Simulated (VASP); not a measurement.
## AlCo: single point with PBEsol

AlCo, a wire with vacuum:

```xyz
16
Lattice="17.5000 0.0000 0.0000 0.0000 17.8000 0.0000 0.0000 0.0000 2.8226" Properties=species:S:1:pos:R:3 pbc="T T T"
Al    4.5161    8.9000    0.0000
Al    7.3387    6.0774    0.0000
Al    7.3387    8.9000    0.0000
Al    7.3387   11.7226    0.0000
Al   10.1613    6.0774    0.0000
Al   10.1613    8.9000    0.0000
Al   10.1613   11.7226    0.0000
Al   12.9839    8.9000    0.0000
Co    5.9274    7.4887    1.4113
Co    5.9274   10.3113    1.4113
Co    8.7500    4.6661    1.4113
Co    8.7500    7.4887    1.4113
Co    8.7500   10.3113    1.4113
Co    8.7500   13.1339    1.4113
Co   11.5726    7.4887    1.4113
Co   11.5726   10.3113    1.4113
```

- Program: VASP 6.6.1
- Task: single point
- Functional: PBEsol
- Potentials or basis: VASP PAW PBE potentials, release 64 (Al, Co)
- Cutoff: 520 eV
- k mesh: 1 × 1 × 19
- Occupations: gaussian, width 0.05 eV
- Spin: no spin polarisation
- Dipole correction: no
- Further INCAR settings: LREAL = Auto; ALGO = Normal; EDIFF = 1e-06; NBANDS = 62

The largest force is 1.302 eV/Å. The band gap on the k mesh is zero (bands 48 and 49 overlap by 0.40 eV).

Forces in eV/Å, atoms in the order of the input:
```
Al   0.698  0.000  0.000
Al  -0.362 -0.498  0.000
Al  -0.438  0.000  0.000
Al  -0.362  0.498  0.000
Al   0.362 -0.498  0.000
Al   0.438  0.000  0.000
Al   0.362  0.498  0.000
Al  -0.698  0.000  0.000
Co   0.324  0.248  0.000
Co   0.324 -0.248  0.000
Co   0.000  1.302  0.000
Co   0.000  0.134  0.000
Co   0.000 -0.134  0.000
Co   0.000 -1.302  0.000
Co  -0.324  0.248  0.000
Co  -0.324 -0.248  0.000
```

Levels at points of the mesh, in eV from the Fermi level:
```tsv
k point	band 45	band 46	band 47	band 48	band 49	band 50
(0.00, 0.00, 0.00)	-0.26	-0.25	-0.21	-0.17	-0.16	-0.12
```

It took 22 min on 1 thread of Intel(R) Xeon(R) Platinum 8488C (Sapphire Rapids) (shared host), peak memory 1.1 GiB.

Caveat: the PAW data sets were made with another functional, which shifts forces and pressure a little; the run has no spin polarisation. Spin polarisation is off, so any magnetic state and its effect on volume and gap are missing.
